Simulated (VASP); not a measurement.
**GaSb: single point with PBEsol**

Crystal: GaSb.

```
Ga Sb
1.0
    -6.11800    6.11800    0.00000
    -6.11800    0.00000    6.11800
     0.00000    6.11800    6.11800
Ga Sb
8 8
Direct
  0.00000 0.00000 0.00000
  0.50000 0.00000 0.00000
  0.00000 0.50000 0.00000
  0.00000 0.00000 0.50000
  0.50000 0.50000 0.00000
  0.50000 0.00000 0.50000
  0.00000 0.50000 0.50000
  0.50000 0.50000 0.50000
  0.62500 0.62500 0.12500
  0.12500 0.62500 0.12500
  0.62500 0.12500 0.12500
  0.62500 0.62500 0.62500
  0.12500 0.12500 0.12500
  0.12500 0.62500 0.62500
  0.62500 0.12500 0.62500
  0.12500 0.12500 0.62500
```

```yaml
Program: VASP 6.6.1
Task: single point
Functional: PBEsol
Potentials_or_basis: VASP PAW PBE potentials, release 64 (Ga_d, Sb)
Cutoff: 520 eV
k_mesh: 2 × 2 × 2, shifted
Occupations: gaussian, width 0.1 eV
Spin: no spin polarisation
```

The pressure is -0.1 GPa and the band gap on the k mesh is 0.71 eV.

Levels at points of the mesh, in eV from the valence-band top:
| k point | band 70 | band 71 | band 72 | band 73 | band 74 | band 75 |
| --- | --- | --- | --- | --- | --- | --- |
| (0.25, 0.25, 0.25) | -0.78 | 0.00 | 0.00 | 0.71 | 1.25 | 1.36 |

It took 26 min on 1 thread of AMD EPYC 7R43 64-Core Processor (Zen 3), with other jobs on the host, peak memory 0.72 GiB.

Caveat: semilocal functionals underestimate gaps, and a narrow one can read as zero; the PAW data sets were made with another functional, which shifts forces and pressure a little; spin-orbit coupling is left out, which moves the levels of the heavy elements; a shifted mesh leaves out Γ, where band edges can lie. A k mesh can miss the band edges.
